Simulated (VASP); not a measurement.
# Ru (P6_3/mmc) in VASP: further runs

Ru is run at these levels: PBE; tasks: relaxation of shape and atoms at fixed volume.

Program: VASP 6.6.1. These are calculated values, not measurements. Logs are shortened: lines on timing, memory, paths and dates and some standing lists are left out, and cuts for length are marked.

## 1. The cell of the first run

It takes space group P6_3/mmc (No. 194, hexagonal). Conventional cell: a = 2.635 Å, b = 2.635 Å, c = 4.167 Å, α = 90.00°, β = 90.00°, γ = 120.00°. Ru (site symmetry -6m2) has 12 Ru at 2.58 to 2.64 Å within 3.4 Å.

## 2. Relaxation of shape and atoms at fixed volume, PBE (12.53 Å³/atom)

The input, INCAR:

```
SYSTEM = Ru
ALGO     = Normal         ! electronic algorithm
EDIFF    = 1E-7           ! SCF threshold, eV
EDIFFG   = -0.01          ! ionic threshold
ENCUT    = 500            ! plane-wave cutoff, eV
GGA      = PE             ! functional
GGA_COMPAT= .False.      
IBRION   = 2              ! ionic algorithm
ISIF     = 4              ! what is computed and relaxed
ISMEAR   = 0              ! smearing method
LASPH    = .True.         ! aspherical terms in the spheres
LCHARG   = .False.        ! write CHGCAR
LREAL    = .False.        ! projectors in reciprocal space
LWAVE    = .False.        ! write WAVECAR
NELM     = 120            ! most SCF steps
NELMIN   = 4            
NSW      = 50             ! ionic steps
PREC     = Accurate       ! precision mode
SIGMA    = 0.1            ! smearing width, eV
```

The input, KPOINTS:

```
k-points
0
Gamma
  24 24 14
  0 0 0
```

The input, POSCAR:

```
Ru
1.0
    2.6350753092      0.0000000000      0.0000000000
   -1.3175376546      2.2820421586      0.0000000000
    0.0000000000      0.0000000000      4.1668698219
Ru
2
Direct
    0.3333333333      0.6666666667      0.2500000000
    0.6666666667      0.3333333333      0.7500000000
```

Potentials or basis: VASP PAW PBE potentials, release 64 (Ru_pv).

The run is started by

```bash
$ cat potpaw_PBE.64/Ru_pv/POTCAR > POTCAR
$ mpirun -np 1 vasp_std > vasp.out
```

OUTCAR:

```text
SYSTEM = Ru
   EDIFF = 1E-7
   EDIFFG = -0.01
   ENCUT = 500
   GGA = PE
   IBRION = 2
   ISIF = 4
   ISMEAR = 0
   LASPH = .True.
   LREAL = .False.
   NELM = 120
   NELMIN = 4
   NSW = 50
   PREC = Accurate

 ion  position               nearest neighbor table
   1  0.333  0.667  0.250-   2 2.58   2 2.58   2 2.58   2 2.58   2 2.58   2 2.58
   2  0.667  0.333  0.750-   1 2.58   1 2.58   1 2.58   1 2.58   1 2.58   1 2.58

  LATTYP: Found a hexagonal cell.
 ALAT       =     2.6350753092
 C/A-ratio  =     1.5813095768

  Lattice vectors:

 A1 = (   2.6350753092,   0.0000000000,   0.0000000000)
 A2 = (  -1.3175376546,   2.2820421586,   0.0000000000)
 A3 = (   0.0000000000,   0.0000000000,   4.1668698219)

Analysis of symmetry for initial positions (statically):
=====================================================================
 Subroutine PRICEL returns:
 Original cell was already a primitive cell.

 Routine SETGRP: Setting up the symmetry group for a
 hexagonal supercell.

 Subroutine GETGRP returns: Found 24 space group operations
 (whereof 12 operations were pure point group operations)
 out of a pool of 24 trial point group operations.

The static configuration has the point symmetry D_3d.
 The point group associated with its full space group is D_6h.

Analysis of symmetry for dynamics (positions and initial velocities):
=====================================================================
 Subroutine PRICEL returns:
 Original cell was already a primitive cell.

 Routine SETGRP: Setting up the symmetry group for a
 hexagonal supercell.

 Subroutine GETGRP returns: Found 24 space group operations
 (whereof 12 operations were pure point group operations)
 out of a pool of 24 trial point group operations.

The dynamic configuration has the point symmetry D_3d.
 The point group associated with its full space group is D_6h.

 Subroutine INISYM returns: Found 24 space group operations
 (whereof 12 operations are pure point group operations),
 and found     1 'primitive' translations

----------------------------------------------------------------------------------------

                                     Primitive cell

  volume of cell :      25.0569

  direct lattice vectors                    reciprocal lattice vectors
     2.635075309  0.000000000  0.000000000     0.379495795  0.219102000  0.000000000
    -1.317537655  2.282042159  0.000000000     0.000000000  0.438203999  0.000000000
     0.000000000  0.000000000  4.166869822     0.000000000  0.000000000  0.239988299

  length of vectors
     2.635075309  2.635075309  4.166869822     0.438203999  0.438203999  0.239988299

  position of ions in fractional coordinates (direct lattice)
     0.333333333  0.666666667  0.250000000
     0.666666667  0.333333333  0.750000000

  ion indices of the primitive-cell ions
   primitive index   ion index
                 1           1
                 2           2

----------------------------------------------------------------------------------------

 KPOINTS: k-points

Automatic generation of k-mesh.
 Grid dimensions read from file:
 generate k-points for:   24   24   14

 Generating k-lattice:

  Cartesian coordinates                     Fractional coordinates (reciprocal lattice)
     0.015812325  0.009129250  0.000000000     0.041666667  0.000000000  0.000000000
     0.000000000  0.018258500  0.000000000     0.000000000  0.041666667  0.000000000
     0.000000000  0.000000000  0.017142021     0.000000000  0.000000000  0.071428571

  Length of vectors
     0.018258500  0.018258500  0.017142021

  Shift w.r.t. Gamma in fractional coordinates (k-lattice)
     0.000000000  0.000000000  0.000000000

 Subroutine IBZKPT returns following result:
 ===========================================

 Found    488 irreducible k-points:

 Following reciprocal coordinates:
            Coordinates               Weight
  0.000000  0.000000  0.000000      1.000000
  0.041667 -0.000000  0.000000      6.000000
  0.083333 -0.000000  0.000000      6.000000
  0.125000 -0.000000  0.000000      6.000000
  0.166667 -0.000000  0.000000      6.000000
  0.208333 -0.000000  0.000000      6.000000
[... 16 lines left out ...]
  0.416667  0.041667  0.000000     12.000000
  0.458333  0.041667  0.000000     12.000000
 [... further k-points ...]
   k-points           NKPTS =    488   k-points in BZ     NKDIM =    488   number of bands    NBANDS=     18
   number of dos      NEDOS =    301   number of ions     NIONS =      2
   total plane-waves  NPLWV =  12000
   dimension x,y,z NGX =    20 NGY =   20 NGZ =   30
   dimension x,y,z NGXF=    40 NGYF=   40 NGZF=   60
   ions per type =               2
   NGX,Y,Z   is equivalent  to a cutoff of  12.62, 12.62, 11.97 a.u.
   NGXF,Y,Z  is equivalent  to a cutoff of  25.24, 25.24, 23.94 a.u.
 SYSTEM =  Ru
   PREC   = accura    normal or accurate (medium, high low for compatibility)
   ISTART =      0    job   : 0-new  1-cont  2-samecut
   ICHARG =      2    charge: 1-file 2-atom 10-const
   ISPIN  =      1    spin polarized calculation?
   LNONCOLLINEAR =      F non collinear calculations
   LSORBIT =      F    spin-orbit coupling
   LASPH  =      T    aspherical Exc in radial PAW
   ENCUT  =  500.0 eV  36.75 Ry    6.06 a.u.   4.80  4.80  7.60*2*pi/ulx,y,z
   NELM   =    120;   NELMIN=  4; NELMDL= -5     # of ELM steps
   EDIFF  = 0.1E-06   stopping-criterion for ELM
   LREAL  =      F    real-space projection
   EDIFFG = -.1E-01   stopping-criterion for IOM
   NSW    =     50    number of steps for IOM
   IBRION =      2    ionic relax: 0-MD 1-quasi-New 2-CG
   NFREE  =      1    steps in history (QN), initial steepest desc. (CG)
   ISIF   =      4    stress and relaxation
   ISYM   =      2    0-nonsym 1-usesym 2-fastsym
   POTIM  = 0.5000    time-step for ionic-motion
   TEBEG  =    0.0;   TEEND  =   0.0 temperature during run
   PSTRESS=    0.0 pullay stress
   NELECT =      28.0000    total number of electrons
   NUPDOWN=      -1.0000    fix difference up-down
   EMIN   =  10.00;   EMAX   =-10.00  energy-range for DOS
   EFERMI =   0.00;   METHOD = LEGACY
   ISMEAR =     0;   SIGMA  =   0.10  broadening in eV -4-tet -1-fermi 0-gaus
   EFERMI_NEDOS =   21; number of points for ismear=-14 and -15
   IALGO  =     38    algorithm
   IMIX   =      4    mixing-type and parameters
     AMIX     =   0.40;   BMIX     =  1.00
     AMIX_MAG =   1.60;   BMIX_MAG =  1.00
  volume/ion in A,a.u.               =      12.53        84.55
  Fermi-wavevector in a.u.,A,eV,Ry     =   1.698838  3.210338 39.267101  2.886051
  Thomas-Fermi vector in A             =   2.779264
   LORBIT       =      0    0 simple, 1 ext, 2 COOP (PROOUT), +10 PAW based schemes
   GGA     = PE    functional components
   LHFCALC =     F    Hartree Fock is set to
   AEXX    =    0.0000 exact exchange contribution
   IVDW    =     0    specifies the selected vdW correction
   LEPSILON=     F    determine dielectric tensor
   LRPA    =     F    only Hartree local field effects (RPA)
 conjugate gradient relaxation of ions
 non-spin polarized calculation
 Gauss-broadening in eV      SIGMA  =   0.10
  energy-cutoff  :      500.00
  volume of cell :       25.06
 maximum number of plane-waves:       656
 NGX is ok and might be reduce to    20

--------------------------------------- Ionic step        1  -------------------------------------------

 number of electron      27.9999990 magnetization

 Free energy of the ion-electron system (eV)
  ---------------------------------------------------
  ext. energy  EPLUGINS =         0.00000000
  ---------------------------------------------------
  free energy    TOTEN  =       -18.20889744 eV

  energy without entropy =      -18.19988711  energy(sigma->0) =      -18.20439227

------------------------ aborting loop because EDIFF is reached ----------------------------------------

  FORCE on cell =-STRESS in cart. coord.  units (eV):
  Direction    XX          YY          ZZ          XY          YZ          ZX
  --------------------------------------------------------------------------------------
  -------------------------------------------------------------------------------------
  Total        5.7368796      5.7368796      5.8687616      0.0000000      0.0000000      0.0000000
  in kB      366.8256444    366.8256444    375.2584001      0.0000000      0.0000000      0.0000000
  external PRESSURE =     369.6365630 kB  Pullay stress =       0.0000000 kB
[... 57 lines left out ...]
  energy  without entropy=      -18.1998105205  energy(sigma->0) =      -18.20433676

--------------------------------------- Ionic step        3  -------------------------------------------

 number of electron      27.9999990 magnetization

 Free energy of the ion-electron system (eV)
  ---------------------------------------------------
  ext. energy  EPLUGINS =         0.00000000
  ---------------------------------------------------
  free energy    TOTEN  =       -18.20895952 eV

  energy without entropy =      -18.19992840  energy(sigma->0) =      -18.20444396

 E-fermi :  14.3806     XC(G=0): -14.6247

 val. band max:       14.3759663003   @ k =   0.2083   0.0833   0.1429
 cond. band min:      14.3809992619   @ k =   0.1667   0.1250   0.1429
 fundamental gap:      0.0050329616
 Fermi energy:        14.3805754621

 k-point     1 :       0.0000    0.0000    0.0000
  band No.  band energies     occupation
      1     -29.6206      2.00000
      2     -28.4112      2.00000
      3     -28.4112      2.00000
      4     -28.1945      2.00000
      5     -28.1945      2.00000
      6     -28.1380      2.00000
[... 10 lines left out ...]
     17      15.6984      0.00000
     18      15.7693      0.00000
[... 466 lines left out ...]
      2     -29.1345      2.00000
      3     -28.9947      2.00000
      4     -28.7206      2.00000
      5     -28.5144      2.00000
      6     -28.3589      2.00000
[... 10 lines left out ...]
     17      18.7880      0.00000
     18      21.3978      0.00000

 [... further k-points ...]

------------------------ aborting loop because EDIFF is reached ----------------------------------------

  FORCE on cell =-STRESS in cart. coord.  units (eV):
  Direction    XX          YY          ZZ          XY          YZ          ZX
  --------------------------------------------------------------------------------------
  -------------------------------------------------------------------------------------
  Total        5.7768975      5.7768975      5.7770137      0.0000000      0.0000000      0.0000000
  in kB      369.3844570    369.3844570    369.3918853      0.0000000      0.0000000      0.0000000
  external PRESSURE =     369.3869331 kB  Pullay stress =       0.0000000 kB
[... 17 lines left out ...]
  FREE ENERGIE OF THE ION-ELECTRON SYSTEM (eV)
  ---------------------------------------------------
  free  energy   TOTEN  =       -18.2089595174 eV

  energy  without entropy=      -18.1999284027  energy(sigma->0) =      -18.20444396

 reached required accuracy - stopping structural energy minimisation
```

Run time: 7 min. Hardware: 1 thread of Oxide Virtual Turin-like, shared host; peak memory 0.24 GiB.

What came out:

```
Free energy               : -18.2090 eV
Energy gained by relaxing : 0.0 meV/atom
Ionic steps               : 3
Pressure after relaxing   : 36.9 GPa
Band gap on the k mesh    : zero (bands 14 and 15 overlap by 3.62 eV)
```

Final structure:
```xyz
2
Lattice="2.6338 0.0000 0.0000 -1.3169 2.2810 0.0000 0.0000 0.0000 4.1708" Properties=species:S:1:pos:R:3 pbc="T T T"
Ru    0.0000    1.5206    1.0427
Ru    1.3169    0.7603    3.1281
```

## 3. Relaxation of shape and atoms at fixed volume, PBE (12.94 Å³/atom)

This run uses another cell than the first one, of 12.94 Å³/atom.

The input, INCAR:

```
PREC     = Accurate       # precision mode
ENCUT    = 500            # plane-wave cutoff, eV
EDIFF    = 1E-7           # SCF threshold, eV
ISMEAR   = 0              # smearing method
SIGMA    = 0.1            # smearing width, eV
LREAL    = False          # projectors in reciprocal space
LASPH    = True           # aspherical terms in the spheres
NELM     = 120            # most SCF steps
ALGO     = Normal         # electronic algorithm
ISIF     = 4              # what is computed and relaxed
LWAVE    = False          # write WAVECAR
LCHARG   = False          # write CHGCAR
GGA      = PE             # functional
IBRION   = 2              # ionic algorithm
NSW      = 50             # ionic steps
EDIFFG   = -0.01          # ionic threshold
GGA_COMPAT= False        
NELMIN   = 4
```

The input, KPOINTS:

```
Automatic mesh
0
Gamma
  24 24 14
```

The input, POSCAR:

```
Ru
1.0
    2.6649438003      0.0000000000      0.0000000000
   -1.3324719002      2.3079090307      0.0000000000
    0.0000000000      0.0000000000      4.2082966625
Ru
2
Direct
    0.3333333333      0.6666666667      0.2500000000
    0.6666666667      0.3333333333      0.7500000000
```

Potentials or basis: VASP PAW PBE potentials, release 64 (Ru_pv).

The run is started by

```bash
$ cat potpaw_PBE.64/Ru_pv/POTCAR > POTCAR
$ mpirun -np 1 vasp_std > vasp.out
```

Wall time 5.3 min (1 thread of Oxide Virtual Turin-like, shared host); peak memory 0.25 GiB.

Results (log left out):

```
Free energy               : -18.3612 eV
Energy gained by relaxing : 0.0 meV/atom
Ionic steps               : 3
Pressure after relaxing   : 22.4 GPa
Band gap on the k mesh    : zero (bands 14 and 15 overlap by 3.43 eV)
```

Final structure:
```
CELL_PARAMETERS angstrom
2.66367 0.00000 0.00000
-1.33183 2.30680 0.00000
0.00000 0.00000 4.21234
ATOMIC_POSITIONS crystal
Ru 0.33333 0.66667 0.25000
Ru 0.66667 0.33333 0.75000
```

Levels at points of the mesh, in eV from the Fermi level:
```tsv
k point	band 11	band 12	band 13	band 14	band 15	band 16	band 17	band 18
(0.00, 0.00, 0.00)	-2.60	-2.07	-2.07	-1.51	-1.51	1.26	1.26	1.35
(0.50, 0.00, 0.00)	-2.21	-1.88	-1.62	1.53	1.98	2.07	4.33	6.48
(0.00, 0.00, 0.50)	-2.98	-2.98	-2.87	-2.87	0.58	0.58	0.58	0.58
(0.50, 0.00, 0.50)	-1.15	-1.15	0.47	0.47	1.81	1.81	3.58	3.58
```
